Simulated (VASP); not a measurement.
Os, 4 atoms in the cell. It takes space group Cmce (No. 64, orthorhombic). Conventional cell: a = 3.042 Å, b = 9.651 Å, c = 4.026 Å, α = 90.00°, β = 90.00°, γ = 90.00°. Within 2.6 Å of Os (site symmetry m) lie 3 Os at 1.99 to 2.03 Å. 

```yaml
Program: VASP 6.6.1
Task: single point
Functional: PBE
Potentials_or_basis: VASP PAW PBE potentials, release 64 (Os)
Cutoff: 520 eV
k_mesh: 6 × 6 × 4
Occupations: gaussian, width 0.1 eV
Spin: no spin polarisation
Dipole_correction: no
Further_INCAR_settings: ALGO = Normal; EDIFF = 1e-06; NBANDS = 24
```

Potentials or basis: VASP PAW PBE potentials, release 64 (Os).

The run is started by

```console
$ cat potpaw_PBE.64/Os/POTCAR > POTCAR
$ mpirun -np 1 vasp_std > vasp.out
```

Hardware: 1 thread of AMD EPYC 9R45 (Zen 5) (shared host).

Q: Estimate the wall time of this run.

A: Wall time 37 s on 1 thread of AMD EPYC 9R45 (Zen 5), with other jobs on the host, peak memory 0.19 GiB. Counts: scf iterations 13, k points 39.
